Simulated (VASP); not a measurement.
# TiTe2 in VASP: notebook

TiTe2 is run at these levels: LDA, PBEsol, PBE; tasks: single point.

All numbers are computed with VASP 6.6.1; they aren't measurements. Logs are shortened: lines on timing, memory, paths and dates and some standing lists are left out, and cuts for length are marked.

**1. The cell of the first run**

The cell holds a slab with vacuum, 3 atoms: a = 3.615 Å, b = 3.615 Å, c = 31.574 Å, α = 90.00°, β = 90.00°, γ = 120.00°.

**2. Single point, LDA**

INCAR reads:

```
SYSTEM = TiTe2
PREC     = Accurate       ! precision mode
ENCUT    = 520            ! plane-wave cutoff, eV
EDIFF    = 1E-7           ! SCF threshold, eV
ISMEAR   = -1             ! smearing method
SIGMA    = 0.02           ! smearing width, eV
LREAL    = .FALSE.        ! projectors in reciprocal space
LASPH    = .TRUE.         ! aspherical terms in the spheres
NELM     = 100            ! most SCF steps
ALGO     = Normal         ! electronic algorithm
ISIF     = 2              ! what is computed and relaxed
LWAVE    = .FALSE.        ! write WAVECAR
LCHARG   = .FALSE.        ! write CHGCAR
LDIPOL   = .TRUE.       
IDIPOL   = 3            
DIPOL    = 0.5 0.5 0.285
GGA      = CA             ! functional
NBANDS   = 19             ! bands
```

KPOINTS reads:

```
regular mesh
0
G
  12 12 1
  0 0 0
```

POSCAR reads:

```
TiTe2
1.0
    3.6146153661      0.0000000000      0.0000000000
   -1.8073076831      3.1303487320      0.0000000000
    0.0000000000      0.0000000000     31.5739865632
Ti Te
1 2
Direct
    0.3333333333      0.6666666667      0.2850447783
    0.6666666667      0.3333333333      0.3413841920
    0.6666666667      0.3333333333      0.2287053646
```

Potentials or basis: VASP PAW LDA potentials, release 64 (Ti_sv, Te).

Command:

```bash
> cat potpaw_LDA.64/Ti_sv/POTCAR potpaw_LDA.64/Te/POTCAR > POTCAR
> mpirun -np 1 vasp_std > vasp.out
```

OUTCAR:

```text
SYSTEM = TiTe2
   PREC = Accurate
   ENCUT = 520
   EDIFF = 1E-7
   ISMEAR = -1
   LREAL = .FALSE.
   LASPH = .TRUE.
   NELM = 100
   ISIF = 2
   GGA = CA

 ion  position               nearest neighbor table
   1  0.333  0.667  0.285-   3 2.74   2 2.74   3 2.74   2 2.74   3 2.74   2 2.74
   2  0.667  0.333  0.341-   1 2.74   1 2.74   1 2.74   3 3.56
   3  0.667  0.333  0.229-   1 2.74   1 2.74   1 2.74   2 3.56

  LATTYP: Found a hexagonal cell.
 ALAT       =     3.6146153661
 C/A-ratio  =     8.7350889003

  Lattice vectors:

 A1 = (   3.6146153661,   0.0000000000,   0.0000000000)
 A2 = (  -1.8073076831,   3.1303487320,   0.0000000000)
 A3 = (   0.0000000000,   0.0000000000,  31.5739865632)

Analysis of symmetry for initial positions (statically):
=====================================================================
 Subroutine PRICEL returns:
 Original cell was already a primitive cell.

 Routine SETGRP: Setting up the symmetry group for a
 hexagonal supercell.

 Subroutine GETGRP returns: Found 12 space group operations
 (whereof  6 operations were pure point group operations)
 out of a pool of 24 trial point group operations.

The static configuration has the point symmetry C_3v.
 The point group associated with its full space group is D_3h.

Analysis of symmetry for dynamics (positions and initial velocities):
=====================================================================
 Subroutine PRICEL returns:
 Original cell was already a primitive cell.

 Routine SETGRP: Setting up the symmetry group for a
 hexagonal supercell.

 Subroutine GETGRP returns: Found 12 space group operations
 (whereof  6 operations were pure point group operations)
 out of a pool of 24 trial point group operations.

The dynamic configuration has the point symmetry C_3v.
 The point group associated with its full space group is D_3h.

 Subroutine INISYM returns: Found 12 space group operations
 (whereof  6 operations are pure point group operations),
 and found     1 'primitive' translations

----------------------------------------------------------------------------------------

                                     Primitive cell

  volume of cell :     357.2599

  direct lattice vectors                    reciprocal lattice vectors
     3.614615366  0.000000000  0.000000000     0.276654609  0.159726613  0.000000000
    -1.807307683  3.130348732  0.000000000     0.000000000  0.319453226  0.000000000
     0.000000000  0.000000000 31.573986563     0.000000000  0.000000000  0.031671642
[... 86 lines left out ...]
   ISIF   =      2    stress and relaxation
   ISYM   =      2    0-nonsym 1-usesym 2-fastsym
   POTIM  = 0.5000    time-step for ionic-motion
   TEBEG  =    0.0;   TEEND  =   0.0 temperature during run
   PSTRESS=    0.0 pullay stress
   NELECT =      24.0000    total number of electrons
   NUPDOWN=      -1.0000    fix difference up-down
   EMIN   =  10.00;   EMAX   =-10.00  energy-range for DOS
   EFERMI =   0.00;   METHOD = LEGACY
   ISMEAR =    -1;   SIGMA  =   0.02  broadening in eV -4-tet -1-fermi 0-gaus
   EFERMI_NEDOS =   21; number of points for ismear=-14 and -15
   IALGO  =     38    algorithm
   IMIX   =      4    mixing-type and parameters
     AMIX     =   0.40;   BMIX     =  1.00
     AMIX_MAG =   1.60;   BMIX_MAG =  1.00
  volume/ion in A,a.u.               =     119.09       803.64
  Fermi-wavevector in a.u.,A,eV,Ry     =   0.665504  1.257620  6.025955  0.442895
  Thomas-Fermi vector in A             =   1.739519
   LORBIT       =      0    0 simple, 1 ext, 2 COOP (PROOUT), +10 PAW based schemes
   GGA     = CA    functional components
   LHFCALC =     F    Hartree Fock is set to
   AEXX    =    0.0000 exact exchange contribution
   IVDW    =     0    specifies the selected vdW correction
   LEPSILON=     F    determine dielectric tensor
   LRPA    =     F    only Hartree local field effects (RPA)
 non-spin polarized calculation
  energy-cutoff  :      520.00
  volume of cell :      357.26
 maximum number of plane-waves:      9705
 NGX is ok and might be reduce to    28
   NGX = 13   NGY = 13   NGZ =117

 dipolmoment           0.000000      0.000000     -0.000004 electrons x Angstroem

 number of electron      24.0000000 magnetization

 dipolmoment           0.000000      0.000000      0.000001 electrons x Angstroem

 Free energy of the ion-electron system (eV)
  ---------------------------------------------------
  ext. energy  EPLUGINS =         0.00000000
  ---------------------------------------------------
  free energy    TOTEN  =       -17.73320539 eV

  energy without entropy =      -17.72939650  energy(sigma->0) =      -17.73130094

 E-fermi :  -2.7966     XC(G=0):  -2.5848

 val. band max:       -2.8033145258   @ k =   0.4167   0.0000   0.0000
 cond. band min:      -2.7931672337   @ k =   0.5000   0.0000   0.0000
 fundamental gap:      0.0101472922
 Fermi energy:        -2.7965782660

 k-point     1 :       0.0000    0.0000    0.0000
  band No.  band energies     occupation
      1     -59.0229      2.00000
      2     -35.6903      2.00000
      3     -35.6903      2.00000
      4     -35.6157      2.00000
      5     -14.9138      2.00000
      6     -14.0127      2.00000
[... 395 lines left out ...]
      6     -12.4528      2.00000
[... 11 lines left out ...]
     18       1.9234      0.00000
     19       2.4886      0.00000

------------------------ aborting loop because EDIFF is reached ----------------------------------------

 vacuum level on the upper side and lower side of the slab       (xc-potential included)        -0.007        -0.007

  FORCE on cell =-STRESS in cart. coord.  units (eV):
  Direction    XX          YY          ZZ          XY          YZ          ZX
  --------------------------------------------------------------------------------------
  -------------------------------------------------------------------------------------
  Total        0.0427252      0.0427252      0.1483318     -0.0000000      0.0000000      0.0000000
  in kB        0.1916065      0.1916065      0.6652127     -0.0000000      0.0000000      0.0000000
  external PRESSURE =       0.3494752 kB  Pullay stress =       0.0000000 kB

 VOLUME and BASIS-vectors are now :
 -----------------------------------------------------------------------------
  energy-cutoff  :      520.00
  volume of cell :      357.26
      direct lattice vectors                 reciprocal lattice vectors
     3.614615366  0.000000000  0.000000000     0.276654609  0.159726613  0.000000000
    -1.807307683  3.130348732  0.000000000     0.000000000  0.319453226  0.000000000
     0.000000000  0.000000000 31.573986563     0.000000000  0.000000000  0.031671642

 POSITION                                       TOTAL-FORCE (eV/Angst)
 -----------------------------------------------------------------------------------
     -0.00000      2.08690      9.00000        -0.000000     -0.000000      0.000000
      1.80731      1.04345     10.77886         0.000000      0.000000      0.044379
      1.80731      1.04345      7.22114         0.000000      0.000000     -0.044379
 -----------------------------------------------------------------------------------
    total drift:                                0.000001     -0.000000     -0.000017

  FREE ENERGIE OF THE ION-ELECTRON SYSTEM (eV)
  ---------------------------------------------------
  free  energy   TOTEN  =       -17.7332053872 eV

  energy  without entropy=      -17.7293964975  energy(sigma->0) =      -17.73130094

 vacuum level on the upper side and lower side of the slab         2.634         2.634
```

It took 4.4 min on 1 thread of Intel Xeon Platinum 8375C at 2.90GHz (Ice Lake), shared host; peak memory 0.41 GiB.

Results:

* Free energy: -17.7332 eV
* Largest force: 0.044 eV/Å
* Band gap on the k mesh: zero (bands 12 and 13 overlap by 0.11 eV)

Forces in eV/Å, atoms in the order of the input:
```
Ti   0.000  0.000  0.000
Te   0.000  0.000  0.044
Te   0.000  0.000 -0.044
```

Caveat: spin-orbit coupling is left out, which moves the levels of the heavy elements.

**3. Single point, PBEsol**

This run uses another cell than the first one.

INCAR reads:

```
SYSTEM = TiTe2
  PREC = Accurate
  ENCUT = 520
  EDIFF = 1E-6
  ISMEAR = -1
  SIGMA = 0.02
  LREAL = .False.
  LASPH = .True.
  NELM = 100
  ALGO = Normal
  ISIF = 2
  LWAVE = .False.
  LCHARG = .False.
  LDIPOL = .True.
  IDIPOL = 3
  DIPOL = 0.5 0.5 0.285
  GGA = PS
  NBANDS = 19
```

KPOINTS reads:

```
Automatic mesh
0
Gamma
  12 12 1
  0 0 0
```

POSCAR reads:

```
TiTe2
1.0
    3.6616711815      0.0000000000      0.0000000000
   -1.8308355908      3.1711002635      0.0000000000
    0.0000000000      0.0000000000     31.5739865632
Ti Te
1 2
Direct
    0.3333333333      0.6666666667      0.2850447783
    0.6666666667      0.3333333333      0.3415955085
    0.6666666667      0.3333333333      0.2284940481
```

Potentials or basis: VASP PAW PBE potentials, release 64 (Ti_sv, Te).

Command:

```bash
> cat potpaw_PBE.64/Ti_sv/POTCAR potpaw_PBE.64/Te/POTCAR > POTCAR
> mpirun -np 1 vasp_std > vasp.out
```

It took 4.8 min on 1 thread of Intel Xeon Platinum 8375C at 2.90GHz (Ice Lake), shared host; peak memory 0.52 GiB.

The run converged. Its results:

```
Free energy            : -17.0515 eV
Largest force          : 0.028 eV/Å
Band gap on the k mesh : zero (bands 12 and 13 overlap by 0.03 eV)
```

Forces on the atoms (eV/Å):
```
Ti   0.000  0.000  0.000
Te   0.000  0.000  0.028
Te   0.000  0.000 -0.028
```

Levels at points of the mesh, in eV from the Fermi level:
| k point | band 10 | band 11 | band 12 | band 13 | band 14 | band 15 |
| --- | --- | --- | --- | --- | --- | --- |
| (0.00, 0.00, 0.00) | -0.72 | 0.05 | 0.05 | 0.73 | 2.99 | 2.99 |
| (0.50, 0.00, 0.00) | -1.28 | -0.79 | -0.28 | 0.03 | 1.74 | 2.02 |

Caveat: the PAW data sets were made with another functional, which shifts forces and pressure a little; spin-orbit coupling is left out, which moves the levels of the heavy elements.

**4. Single point, PBE**

This run uses another cell than the first one.

INCAR reads:

```
SYSTEM = TiTe2
PREC = Accurate
ENCUT = 520
EDIFF = 1E-7
ISMEAR = -1
SIGMA = 0.02
LREAL = .FALSE.
LASPH = .TRUE.
NELM = 60
ALGO = Normal
ISIF = 2
LWAVE = .FALSE.
LCHARG = .TRUE.
LDIPOL = .TRUE.
IDIPOL = 3
DIPOL = 0.5 0.5 0.285
GGA = PE
LELF = .TRUE.
LVHAR = .TRUE.
LVACPOTAV = .TRUE.
NBANDS = 19
```

KPOINTS reads:

```
regular mesh
0
G
  12 12 1
  0 0 0
```

POSCAR reads:

```
TiTe2
1.0
    3.7673810846      0.0000000000      0.0000000000
   -1.8836905423      3.2626477250      0.0000000000
    0.0000000000      0.0000000000     31.5739865632
Ti Te
1 2
Direct
    0.3333333333      0.6666666667      0.2850447783
    0.6666666667      0.3333333333      0.3408505278
    0.6666666667      0.3333333333      0.2292390288
```

Command:

```bash
> cat potpaw_PBE.64/Ti_sv/POTCAR potpaw_PBE.64/Te/POTCAR > POTCAR
> mpirun -np 1 vasp_std > vasp.out
```

It took 5.1 min on 1 thread of Intel Xeon Platinum 8375C at 2.90GHz (Ice Lake), shared host; peak memory 0.53 GiB.

Results (log left out):

- Free energy: -15.8759 eV
- Largest force: 0.209 eV/Å
- Band gap on the k mesh: 0.25 eV (least direct gap 0.62 eV)
- Ionisation potential of the upper face: 5.41 eV

Forces in eV/Å, atoms in the order of the input:
```
Ti   0.000  0.000  0.000
Te   0.000  0.000  0.209
Te   0.000  0.000 -0.209
```

Levels at points of the mesh, in eV from the valence-band top:
```csv
k point,band 10,band 11,band 12,band 13,band 14,band 15
"(0.00, 0.00, 0.00)",-0.77,0.00,0.00,0.99,2.84,2.84
"(0.50, 0.00, 0.00)",-1.21,-0.51,-0.36,0.26,1.66,1.95
```

Caveat: spin-orbit coupling is left out, which moves the levels of the heavy elements.

**5. Single point, LDA**

This run uses another cell than the first one.

INCAR reads:

```
SYSTEM = TiTe2
PREC     = Accurate       ! precision mode
ENCUT    = 520            ! plane-wave cutoff, eV
EDIFF    = 1E-6           ! SCF threshold, eV
ISMEAR   = 0              ! smearing method
SIGMA    = 0.01           ! smearing width, eV
LREAL    = .False.        ! projectors in reciprocal space
LASPH    = .True.         ! aspherical terms in the spheres
NELM     = 100            ! most SCF steps
ALGO     = Normal         ! electronic algorithm
ISIF     = 2              ! what is computed and relaxed
LWAVE    = .False.        ! write WAVECAR
LCHARG   = .False.        ! write CHGCAR
LDIPOL   = .True.       
IDIPOL   = 3            
DIPOL    = 0.5 0.5 0.285
NBANDS   = 19             ! bands
```

KPOINTS reads:

```
regular mesh
0
Gamma
  12 12 1
  0 0 0
```

POSCAR is that of step 4.

Potentials or basis: VASP PAW LDA potentials, release 64 (Ti_sv, Te).

Command:

```bash
> cat potpaw_LDA.64/Ti_sv/POTCAR potpaw_LDA.64/Te/POTCAR > POTCAR
> mpirun -np 1 vasp_std > vasp.out
```

OUTCAR:

```text
SYSTEM = TiTe2
   PREC = Accurate
   ENCUT = 520
   EDIFF = 1E-6
   ISMEAR = 0
   LREAL = .False.
   LASPH = .True.
   NELM = 100
   ISIF = 2

 ion  position               nearest neighbor table
   1  0.333  0.667  0.285-   3 2.80   2 2.80   3 2.80   2 2.80   3 2.80   2 2.80
   2  0.667  0.333  0.341-   1 2.80   1 2.80   1 2.80   3 3.52
   3  0.667  0.333  0.229-   1 2.80   1 2.80   1 2.80   2 3.52

  LATTYP: Found a hexagonal cell.
 ALAT       =     3.7673810846
 C/A-ratio  =     8.3808847192

  Lattice vectors:

 A1 = (   3.7673810846,   0.0000000000,   0.0000000000)
 A2 = (  -1.8836905423,   3.2626477250,   0.0000000000)
 A3 = (   0.0000000000,   0.0000000000,  31.5739865632)

Analysis of symmetry for initial positions (statically):
=====================================================================
 Subroutine PRICEL returns:
 Original cell was already a primitive cell.

 Routine SETGRP: Setting up the symmetry group for a
 hexagonal supercell.

 Subroutine GETGRP returns: Found 12 space group operations
 (whereof  6 operations were pure point group operations)
 out of a pool of 24 trial point group operations.

[... 169 lines left out ...]
 fundamental gap:      0.1747287204
 Fermi energy:        -3.0940474400

 k-point     1 :       0.0000    0.0000    0.0000
  band No.  band energies     occupation
      1     -59.5755      2.00000
      2     -36.2494      2.00000
      3     -36.2494      2.00000
      4     -36.1070      2.00000
      5     -14.8153      2.00000
      6     -13.8938      2.00000
[... 395 lines left out ...]
      6     -12.6998      2.00000
[... 11 lines left out ...]
     18       1.5392      0.00000
     19       2.1533      0.00000

------------------------ aborting loop because EDIFF is reached ----------------------------------------

 vacuum level on the upper side and lower side of the slab       (xc-potential included)        -0.006        -0.007

  FORCE on cell =-STRESS in cart. coord.  units (eV):
  Direction    XX          YY          ZZ          XY          YZ          ZX
  --------------------------------------------------------------------------------------
  -------------------------------------------------------------------------------------
  Total       -2.4257350     -2.4257350     -1.0457503      0.0000000      0.0000000      0.0000000
  in kB      -10.0141658    -10.0141658     -4.3171726      0.0000000      0.0000000      0.0000000
  external PRESSURE =      -8.1151680 kB  Pullay stress =       0.0000000 kB

 VOLUME and BASIS-vectors are now :
 -----------------------------------------------------------------------------
  energy-cutoff  :      520.00
  volume of cell :      388.10
      direct lattice vectors                 reciprocal lattice vectors
     3.767381085  0.000000000  0.000000000     0.265436381  0.153249766  0.000000000
    -1.883690542  3.262647725  0.000000000     0.000000000  0.306499532  0.000000000
     0.000000000  0.000000000 31.573986563     0.000000000  0.000000000  0.031671642

 POSITION                                       TOTAL-FORCE (eV/Angst)
 -----------------------------------------------------------------------------------
     -0.00000      2.17510      9.00000         0.000000     -0.000000     -0.000000
      1.88369      1.08755     10.76201        -0.000000      0.000000     -0.294237
      1.88369      1.08755      7.23799        -0.000000      0.000000      0.294237
 -----------------------------------------------------------------------------------
    total drift:                                0.000000     -0.000000      0.000056

  FREE ENERGIE OF THE ION-ELECTRON SYSTEM (eV)
  ---------------------------------------------------
  free  energy   TOTEN  =       -17.6410396582 eV

  energy  without entropy=      -17.6410396582  energy(sigma->0) =      -17.64103966

 vacuum level on the upper side and lower side of the slab         2.459         2.459
```

OSZICAR:

```text
N       E                     dE             d eps       ncg     rms          rms(c)
DAV:   1     0.145599311764E+03    0.14560E+03   -0.10085E+04   890   0.913E+02
DAV:   2    -0.919184727512E+00   -0.14652E+03   -0.14398E+03  1011   0.210E+02
DAV:   3    -0.189047536726E+02   -0.17986E+02   -0.17914E+02  1288   0.681E+01
[... 17 lines left out ...]
DAV:  21    -0.176410344839E+02   -0.59550E-05   -0.18885E-07   613   0.204E-03    0.367E-03
DAV:  22    -0.176410370617E+02   -0.25778E-05   -0.17063E-07   496   0.243E-03    0.112E-03
DAV:  23    -0.176410384375E+02   -0.13759E-05   -0.44850E-08   498   0.103E-03    0.342E-04
DAV:  24    -0.176410395303E+02   -0.10928E-05   -0.21744E-08   525   0.530E-04    0.434E-04
DAV:  25    -0.176410396582E+02   -0.12788E-06   -0.21592E-09   487   0.264E-04
   1 F= -.17641040E+02 E0= -.17641040E+02  d E =-.246052E-24
```

It took 4.4 min on 1 thread of Intel Xeon Platinum 8375C at 2.90GHz (Ice Lake), shared host; peak memory 0.42 GiB.

What came out:

```
Free energy            : -17.6410 eV
Largest force          : 0.294 eV/Å
Band gap on the k mesh : 0.17 eV (least direct gap 0.55 eV)
```

Forces in eV/Å, atoms in the order of the input:
```
Ti   0.000  0.000  0.000
Te   0.000  0.000 -0.294
Te   0.000  0.000  0.294
```

Levels at points of the mesh, in eV from the valence-band top:
```tsv
k point	band 8	band 9	band 10	band 11	band 12	band 13	band 14	band 15	band 16	band 17
(0.00, 0.00, 0.00)	-0.80	-0.80	-0.78	0.00	0.00	0.88	2.83	2.83	2.95	2.95
(0.50, 0.00, 0.00)	-3.39	-2.47	-1.21	-0.50	-0.36	0.19	1.59	1.83	3.15	3.37
```

Caveat: spin-orbit coupling is left out, which moves the levels of the heavy elements.

**6. Overview**

| level | potentials or basis | cell | smearing | gap on the mesh (eV) | largest force (eV/Å) |
| --- | --- | --- | --- | --- | --- |
| LDA | VASP PAW LDA potentials, release 64 (Ti_sv, Te) | a = 3.615, b = 3.615, c = 31.574 Å, angles 90.0, 90.0, 120.0°, 3 atoms, atomic positions A | fermi-dirac 0.02 eV | none | 0.04 |
| PBEsol | VASP PAW PBE potentials, release 64 (Ti_sv, Te) | a = 3.662, b = 3.662, c = 31.574 Å, angles 90.0, 90.0, 120.0°, 3 atoms, atomic positions A | fermi-dirac 0.02 eV | none | 0.03 |
| PBE | VASP PAW PBE potentials, release 64 (Ti_sv, Te) | a = 3.767, b = 3.767, c = 31.574 Å, angles 90.0, 90.0, 120.0°, 3 atoms, atomic positions B | fermi-dirac 0.02 eV | 0.25 | 0.21 |
| LDA | VASP PAW LDA potentials, release 64 (Ti_sv, Te) | a = 3.767, b = 3.767, c = 31.574 Å, angles 90.0, 90.0, 120.0°, 3 atoms, atomic positions B | gaussian 0.01 eV | 0.17 | 0.29 |

Alike in all rows: task single point; no spin polarisation; k mesh 12 × 12 × 1; cutoff (eV) 520.

Caveats: spin-orbit coupling is left out, which moves the levels of the heavy elements; the PAW data sets were made with another functional, which shifts forces and pressure a little (at least some runs).

Absolute energies hang on the potentials; compare differences alone.
